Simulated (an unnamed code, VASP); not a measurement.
# One calculation of Sc2Al, two programs

```
Sc Al
1.0
     4.89760   -0.03661   -0.05070
    -2.48050    4.26137    0.01544
    -0.06385   -0.01441    6.17475
Sc Al
4 2
Direct
  0.00114 0.97790 0.99941
  0.02001 0.00552 0.49207
  0.32847 0.67889 0.75677
  0.66019 0.32984 0.26154
  0.32621 0.65744 0.24439
  0.66273 0.30650 0.73471
```

Change from the starting cell: ecut displaced: 600 eV.

Alike in both runs: task single point; functional PBEsol; k mesh 8 × 8 × 6; occupations gaussian, width 0.1 eV; no spin polarisation.

|  | VASP | unnamed code |
| --- | --- | --- |
| version | VASP 6.6.1 | unnamed code |
| potentials or method | VASP PAW PBE potentials, release 64 (Sc_sv, Al), cutoff 520 eV | scalar-relativistic, plane waves, PAW |
| valence electrons in the cell | 50 | 50 |

VASP gave:

```
gap on the k mesh at the Fermi level (eV)                     : none
pressure (GPa)                                                : -1.6
traceless stress, the component that is largest in VASP (GPa) : 1.17
rms of the force components (eV/Å)                            : 0.463
```

**Question.** Estimate the unnamed code's values.

**Answer.** gap on the k mesh at the Fermi level (eV): none; pressure (GPa): -1.7; traceless stress, the component that is largest in VASP (GPa): 1.17; rms of the force components (eV/Å): 0.462.

VASP's potentials were made for PBE, not for PBEsol. Atom by atom the forces differ by 0.002 eV/Å (rms over components). A gap of «none» marks a metal or a gap that the smearing closes.

How long it took:

- unnamed code: 83 s of wall time on 1 thread of an Intel Xeon Platinum 8259CL (Skylake/Cascade Lake), started by `dft run input.yaml --threads 1 --pin off --max-ram 2560MiB --backend cpu --events-out ev --progress --plain --runs-dir out`.

Each run was timed once on a shared host, so it is rough. A run may also have computed things that aren't shown. The unnamed code was a development build. These times show the scale of the cost.
